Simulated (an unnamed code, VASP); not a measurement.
**One calculation of Eu, two programs**

```xyz
2
Lattice="3.9428 0.0000 0.0000 -1.9714 3.4146 0.0000 0.0000 0.0000 6.3873" Properties=species:S:1:pos:R:3 pbc="T T T"
Eu    0.0000    2.2764    1.5968
Eu    1.9714    1.1382    4.7905
```

Alike in both runs: task single point; functional PBE; k mesh 4 × 4 × 2; occupations gaussian, width 0.05 eV; collinear spin; Hubbard terms Eu f U = 6.0 eV.

|  | VASP | unnamed code |
| --- | --- | --- |
| version | VASP 6.6.1 | unnamed code |
| potentials or method | VASP PAW PBE potentials, release 64 (Eu) | scalar-relativistic, plane waves, PAW |
| plane-wave cutoff (eV) | 520 | 420 |
| valence electrons in the cell | 34 | 34 |

The unnamed code gave:

```
gap on the k mesh at the Fermi level (eV)                     : none
pressure (GPa)                                                : 1.4
traceless stress, the component that is largest in VASP (GPa) : -1.19
net moment per atom (μB)                                      : 7.40
size of the moment on the site where the two differ most (μB) : 7.18
```

**Question.** Estimate VASP's values.

**Answer.** gap on the k mesh at the Fermi level (eV): none; pressure (GPa): 1.6; traceless stress, the component that is largest in VASP (GPa): -1.10; net moment per atom (μB): 7.38; size of the moment on the site where the two differ most (μB): 6.82.

Site moments also hang on the region over which each program counts them. The programs project onto different local orbitals, so the same U acts differently, and such runs can settle in different states. A gap of «none» marks a metal or a gap that the smearing closes. The unnamed code's warnings: filled band counts differ across k points.

The k mesh is coarse, so the values compare programs but aren't converged. Spin-orbit coupling is off throughout.

Cost of the runs:

- unnamed code: 2.2 s of wall time on 2 threads of an AMD EPYC 9B45 (Zen 5), started by `dft run input.yaml --threads 2 --pin off --max-ram 5120MiB --backend cpu --events-out ev --progress --plain --runs-dir out`.

Each run was timed once on a shared host, so it is rough. A time includes anything else that the run computed. The unnamed code was a development build.
